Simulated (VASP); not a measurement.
# Si3Ge (P6_3/mmc) in VASP: single point with PBE

Aim: the single point of Si3Ge with PBE.

Program: VASP 6.6.1. These are calculated values, not measurements. Logs are shortened: lines on timing, memory, paths and dates and some standing lists are left out, and cuts for length are marked.

## 1. The cell of the first run

Symmetry: P6_3/mmc, No. 194, hexagonal system. The conventional cell has a = 4.586 Å, b = 4.586 Å, c = 7.618 Å, α = 90.00°, β = 90.00°, γ = 120.00°. Si (site symmetry 3m) has 7 Si at 2.45 to 2.98 Å and 4 Ge at 2.58 to 2.92 Å within 3.2 Å. Si (site symmetry -6m2) has 3 Ge at 2.65 Å and 6 Si at 2.92 Å within 3.5 Å. Ge (site symmetry -6m2) has 11 Si at 2.58 to 2.92 Å within 3.4 Å.

The cell was generated, and may not be a known phase.

## 2. Single point, PBE

INCAR reads:

```
SYSTEM = Si3Ge
  ALGO = Normal
  EDIFF = 1E-6
  ENCUT = 500
  GGA = PE
  GGA_COMPAT = .False.
  ISIF = 2
  ISMEAR = 0
  LASPH = .True.
  LCHARG = .False.
  LREAL = .False.
  LWAVE = .False.
  NBANDS = 36
  NELM = 120
  PREC = Accurate
  SIGMA = 0.2
```

KPOINTS reads:

```
k-points
0
Gamma
  4 4 2
  0 0 0
```

POSCAR reads:

```
Si3Ge
1.0
    4.5858893799      0.0000000000      0.0000000000
   -2.2929446900      3.9714967019      0.0000000000
    0.0000000000      0.0000000000      7.6179164055
Si Ge
6 2
Direct
    0.3333333333      0.6666666667      0.5893022627
    0.6666666667      0.3333333333      0.0893022627
    0.3333333333      0.6666666667      0.9106977373
    0.6666666667      0.3333333333      0.4106977373
    0.0000000000      0.0000000000      0.2500000000
    0.0000000000      0.0000000000      0.7500000000
    0.3333333333      0.6666666667      0.2500000000
    0.6666666667      0.3333333333      0.7500000000
```

Potentials or basis: VASP PAW PBE potentials, release 64 (Si, Ge_d).

The run is started by

```sh
$ cat potpaw_PBE.64/Si/POTCAR potpaw_PBE.64/Ge_d/POTCAR > POTCAR
$ mpirun -np 1 vasp_std > vasp.out
```

OUTCAR:

```text
SYSTEM = Si3Ge
   EDIFF = 1E-6
   ENCUT = 500
   GGA = PE
   ISIF = 2
   ISMEAR = 0
   LASPH = .True.
   LREAL = .False.
   NELM = 120
   PREC = Accurate

 ion  position               nearest neighbor table
   1  0.333  0.667  0.589-   3 2.45   7 2.58   8 2.92   8 2.92   6 2.92   6 2.92   6 2.92   8 2.92
                             4 2.98   4 2.98   4 2.98
   2  0.667  0.333  0.089-   4 2.45   8 2.58   7 2.92   7 2.92   5 2.92   5 2.92   5 2.92   7 2.92
                             3 2.98   3 2.98   3 2.98
   3  0.333  0.667  0.911-   1 2.45   7 2.58   8 2.92   8 2.92   6 2.92   6 2.92   6 2.92   8 2.92
                             2 2.98   2 2.98   2 2.98
   4  0.667  0.333  0.411-   2 2.45   8 2.58   7 2.92   7 2.92   5 2.92   5 2.92   5 2.92   7 2.92
                             1 2.98   1 2.98   1 2.98
   5  0.000  0.000  0.250-   7 2.65   7 2.65   7 2.65   2 2.92   4 2.92   4 2.92   2 2.92   4 2.92
                             2 2.92
   6  0.000  0.000  0.750-   8 2.65   8 2.65   8 2.65   1 2.92   3 2.92   1 2.92   3 2.92   1 2.92
                             3 2.92
   7  0.333  0.667  0.250-   1 2.58   3 2.58   5 2.65   5 2.65   5 2.65   2 2.92   4 2.92   2 2.92
                             4 2.92   2 2.92   4 2.92
   8  0.667  0.333  0.750-   2 2.58   4 2.58   6 2.65   6 2.65   6 2.65   3 2.92   1 2.92   3 2.92
                             1 2.92   3 2.92   1 2.92

  LATTYP: Found a hexagonal cell.
 ALAT       =     4.5858893799
 C/A-ratio  =     1.6611644491

  Lattice vectors:

 A1 = (   4.5858893799,   0.0000000000,   0.0000000000)
 A2 = (  -2.2929446900,   3.9714967019,   0.0000000000)
 A3 = (   0.0000000000,   0.0000000000,   7.6179164055)

Analysis of symmetry for initial positions (statically):
=====================================================================
 Subroutine PRICEL returns:
 Original cell was already a primitive cell.

 Routine SETGRP: Setting up the symmetry group for a
 hexagonal supercell.

 Subroutine GETGRP returns: Found 24 space group operations
 (whereof 12 operations were pure point group operations)
 out of a pool of 24 trial point group operations.

The static configuration has the point symmetry D_3d.
 The point group associated with its full space group is D_6h.

Analysis of symmetry for dynamics (positions and initial velocities):
=====================================================================
 Subroutine PRICEL returns:
 Original cell was already a primitive cell.

 Routine SETGRP: Setting up the symmetry group for a
 hexagonal supercell.

 Subroutine GETGRP returns: Found 24 space group operations
 (whereof 12 operations were pure point group operations)
 out of a pool of 24 trial point group operations.

The dynamic configuration has the point symmetry D_3d.
 The point group associated with its full space group is D_6h.

 Subroutine INISYM returns: Found 24 space group operations
 (whereof 12 operations are pure point group operations),
 and found     1 'primitive' translations

----------------------------------------------------------------------------------------

                                     Primitive cell

  volume of cell :     138.7439

  direct lattice vectors                    reciprocal lattice vectors
     4.585889380  0.000000000  0.000000000     0.218060210  0.125897121  0.000000000
    -2.292944690  3.971496702  0.000000000     0.000000000  0.251794242  0.000000000
     0.000000000  0.000000000  7.617916405     0.000000000  0.000000000  0.131269490

  length of vectors
     4.585889380  4.585889380  7.617916405     0.251794242  0.251794242  0.131269490

  position of ions in fractional coordinates (direct lattice)
     0.333333333  0.666666667  0.589302263
     0.666666667  0.333333333  0.089302263
     0.333333333  0.666666667  0.910697737
     0.666666667  0.333333333  0.410697737
     0.000000000  0.000000000  0.250000000
     0.000000000  0.000000000  0.750000000
     0.333333333  0.666666667  0.250000000
     0.666666667  0.333333333  0.750000000

  ion indices of the primitive-cell ions
   primitive index   ion index
                 1           1
                 2           2
                 3           3
                 4           4
                 5           5
                 6           6
                 7           7
                 8           8

----------------------------------------------------------------------------------------

 KPOINTS: k-points

Automatic generation of k-mesh.
 Grid dimensions read from file:
 generate k-points for:    4    4    2

 Generating k-lattice:

  Cartesian coordinates                     Fractional coordinates (reciprocal lattice)
     0.054515052  0.031474280  0.000000000     0.250000000 -0.000000000  0.000000000
     0.000000000  0.062948560  0.000000000     0.000000000  0.250000000  0.000000000
     0.000000000  0.000000000  0.065634745     0.000000000  0.000000000  0.500000000

  Length of vectors
     0.062948560  0.062948560  0.065634745

  Shift w.r.t. Gamma in fractional coordinates (k-lattice)
     0.000000000  0.000000000  0.000000000

 Subroutine IBZKPT returns following result:
 ===========================================

 Found      8 irreducible k-points:

 Following reciprocal coordinates:
            Coordinates               Weight
  0.000000  0.000000  0.000000      1.000000
  0.250000  0.000000  0.000000      6.000000
  0.500000  0.000000  0.000000      3.000000
  0.250000  0.250000  0.000000      6.000000
  0.000000  0.000000  0.500000      1.000000
  0.250000  0.000000  0.500000      6.000000
  0.500000  0.000000  0.500000      3.000000
  0.250000  0.250000  0.500000      6.000000
   k-points           NKPTS =      8   k-points in BZ     NKDIM =      8   number of bands    NBANDS=     36
   number of dos      NEDOS =    301   number of ions     NIONS =      8
   total plane-waves  NPLWV =  72576
   dimension x,y,z NGX =    36 NGY =   36 NGZ =   56
   dimension x,y,z NGXF=    72 NGYF=   72 NGZF=  112
   ions per type =               6   2
   NGX,Y,Z   is equivalent  to a cutoff of  13.05, 13.05, 12.22 a.u.
   NGXF,Y,Z  is equivalent  to a cutoff of  26.10, 26.10, 24.44 a.u.
 SYSTEM =  Si3Ge
   PREC   = accura    normal or accurate (medium, high low for compatibility)
   ISTART =      0    job   : 0-new  1-cont  2-samecut
   ICHARG =      2    charge: 1-file 2-atom 10-const
   ISPIN  =      1    spin polarized calculation?
   LNONCOLLINEAR =      F non collinear calculations
   LSORBIT =      F    spin-orbit coupling
   LASPH  =      T    aspherical Exc in radial PAW
   ENCUT  =  500.0 eV  36.75 Ry    6.06 a.u.   8.36  8.36 13.89*2*pi/ulx,y,z
   NELM   =    120;   NELMIN=  2; NELMDL= -5     # of ELM steps
   EDIFF  = 0.1E-05   stopping-criterion for ELM
   LREAL  =      F    real-space projection
   EDIFFG = 0.1E-04   stopping-criterion for IOM
   NSW    =      0    number of steps for IOM
   IBRION =     -1    ionic relax: 0-MD 1-quasi-New 2-CG
   NFREE  =      0    steps in history (QN), initial steepest desc. (CG)
   ISIF   =      2    stress and relaxation
   ISYM   =      2    0-nonsym 1-usesym 2-fastsym
   POTIM  = 0.5000    time-step for ionic-motion
   TEBEG  =    0.0;   TEEND  =   0.0 temperature during run
   PSTRESS=    0.0 pullay stress
   NELECT =      52.0000    total number of electrons
   NUPDOWN=      -1.0000    fix difference up-down
   EMIN   =  10.00;   EMAX   =-10.00  energy-range for DOS
   EFERMI =   0.00;   METHOD = LEGACY
   ISMEAR =     0;   SIGMA  =   0.20  broadening in eV -4-tet -1-fermi 0-gaus
   EFERMI_NEDOS =   21; number of points for ismear=-14 and -15
   IALGO  =     38    algorithm
   IMIX   =      4    mixing-type and parameters
     AMIX     =   0.40;   BMIX     =  1.00
     AMIX_MAG =   1.60;   BMIX_MAG =  1.00
  volume/ion in A,a.u.               =      17.34       117.04
  Fermi-wavevector in a.u.,A,eV,Ry     =   1.180333  2.230506 18.955452  1.393186
  Thomas-Fermi vector in A             =   2.316627
   LORBIT       =      0    0 simple, 1 ext, 2 COOP (PROOUT), +10 PAW based schemes
   GGA     = PE    functional components
   LHFCALC =     F    Hartree Fock is set to
   AEXX    =    0.0000 exact exchange contribution
   IVDW    =     0    specifies the selected vdW correction
   LEPSILON=     F    determine dielectric tensor
   LRPA    =     F    only Hartree local field effects (RPA)
 non-spin polarized calculation
 Gauss-broadening in eV      SIGMA  =   0.20
  energy-cutoff  :      500.00
  volume of cell :      138.74
 maximum number of plane-waves:      3568
 NGX is ok and might be reduce to    36
   NGX = 17   NGY = 17   NGZ = 27

 number of electron      52.0000000 magnetization

 Free energy of the ion-electron system (eV)
  ---------------------------------------------------
  ext. energy  EPLUGINS =         0.00000000
  ---------------------------------------------------
  free energy    TOTEN  =       -36.45715454 eV

  energy without entropy =      -36.38658669  energy(sigma->0) =      -36.42187061

 E-fermi :   7.5901     XC(G=0): -10.7059

 val. band max:        7.5407501573   @ k =   0.2500   0.0000   0.0000
 cond. band min:       7.7045351396   @ k =   0.2500   0.2500   0.0000
 fundamental gap:      0.1637849823
 Fermi energy:         7.5900639641

 k-point     1 :       0.0000    0.0000    0.0000
  band No.  band energies     occupation
      1     -16.9012      2.00000
      2     -16.9010      2.00000
      3     -16.8851      2.00000
      4     -16.8851      2.00000
      5     -16.8850      2.00000
      6     -16.8850      2.00000
[... 28 lines left out ...]
     35      11.7659      0.00000
     36      12.2775      0.00000

 k-point     2 :       0.2500    0.0000    0.0000
  band No.  band energies     occupation
      1     -16.9004      2.00000
      2     -16.9003      2.00000
      3     -16.8853      2.00000
      4     -16.8852      2.00000
      5     -16.8840      2.00000
      6     -16.8838      2.00000
[... 28 lines left out ...]
     35      11.2551      0.00000
     36      12.3867      0.00000
[... 193 lines left out ...]
     35      11.8496      0.00000
     36      11.8496      0.00000

 k-point     8 :       0.2500    0.2500    0.5000
  band No.  band energies     occupation
      1     -16.8996      2.00000
      2     -16.8996      2.00000
      3     -16.8848      2.00000
      4     -16.8848      2.00000
      5     -16.8834      2.00000
      6     -16.8834      2.00000
[... 28 lines left out ...]
     35      12.1208      0.00000
     36      12.1220      0.00000

------------------------ aborting loop because EDIFF is reached ----------------------------------------

  FORCE on cell =-STRESS in cart. coord.  units (eV):
  Direction    XX          YY          ZZ          XY          YZ          ZX
  --------------------------------------------------------------------------------------
  -------------------------------------------------------------------------------------
  Total        0.4661195      0.4661195     -0.3234039     -0.0000000      0.0000000      0.0000000
  in kB        5.3826221      5.3826221     -3.7345803     -0.0000000      0.0000000      0.0000000
  external PRESSURE =       2.3435546 kB  Pullay stress =       0.0000000 kB

 VOLUME and BASIS-vectors are now :
 -----------------------------------------------------------------------------
  energy-cutoff  :      500.00
  volume of cell :      138.74
      direct lattice vectors                 reciprocal lattice vectors
     4.585889380  0.000000000  0.000000000     0.218060210  0.125897121  0.000000000
    -2.292944690  3.971496702  0.000000000     0.000000000  0.251794242  0.000000000
     0.000000000  0.000000000  7.617916405     0.000000000  0.000000000  0.131269490

 POSITION                                       TOTAL-FORCE (eV/Angst)
 -----------------------------------------------------------------------------------
     -0.00000      2.64766      4.48926        -0.000000      0.000000      0.047786
      2.29294      1.32383      0.68030         0.000000     -0.000000      0.047786
     -0.00000      2.64766      6.93762        -0.000000      0.000000     -0.047786
      2.29294      1.32383      3.12866         0.000000     -0.000000     -0.047786
      0.00000      0.00000      1.90448         0.000000     -0.000000      0.000000
      0.00000      0.00000      5.71344        -0.000000      0.000000      0.000000
     -0.00000      2.64766      1.90448         0.000000     -0.000000      0.000000
      2.29294      1.32383      5.71344        -0.000000      0.000000      0.000000
 -----------------------------------------------------------------------------------
    total drift:                               -0.000000      0.000000     -0.000000

  FREE ENERGIE OF THE ION-ELECTRON SYSTEM (eV)
  ---------------------------------------------------
  free  energy   TOTEN  =       -36.4571545370 eV

  energy  without entropy=      -36.3865866927  energy(sigma->0) =      -36.42187061
```

Wall time 25 s (1 thread of Intel Xeon 8481C, shared host); peak memory 0.25 GiB.

What came out:

| Item | Value |
| --- | --- |
| Free energy | -36.4572 eV |
| Pressure | 0.2 GPa |
| Largest force | 0.048 eV/Å |
| Band gap on the k mesh | zero (bands 26 and 27 overlap by 1.99 eV) |

Forces in eV/Å, atoms in the order of the input:
```
Si   0.000  0.000  0.048
Si   0.000  0.000  0.048
Si   0.000  0.000 -0.048
Si   0.000  0.000 -0.048
Si   0.000  0.000  0.000
Si   0.000  0.000  0.000
Ge   0.000  0.000  0.000
Ge   0.000  0.000  0.000
```

Levels at points of the mesh, in eV from the Fermi level:
| k point | band 23 | band 24 | band 25 | band 26 | band 27 | band 28 | band 29 | band 30 |
| --- | --- | --- | --- | --- | --- | --- | --- | --- |
| (0.00, 0.00, 0.00) | -2.72 | -2.19 | -1.88 | -1.88 | -1.85 | -1.85 | -0.65 | -0.65 |
| (0.50, 0.00, 0.00) | -1.49 | -1.05 | -0.47 | -0.22 | 2.16 | 2.26 | 2.54 | 2.78 |
| (0.00, 0.00, 0.50) | -2.50 | -2.50 | -2.50 | -2.50 | -0.44 | -0.44 | 1.52 | 1.52 |
| (0.50, 0.00, 0.50) | -0.37 | -0.37 | 0.14 | 0.14 | 2.55 | 2.55 | 2.71 | 2.71 |

Caveat: the k points lie up to 0.41 Å⁻¹ apart, too coarse for converged energies and pressures of a metal.

The gap in the log of VASP goes by the Fermi energy; the results here count the filled bands.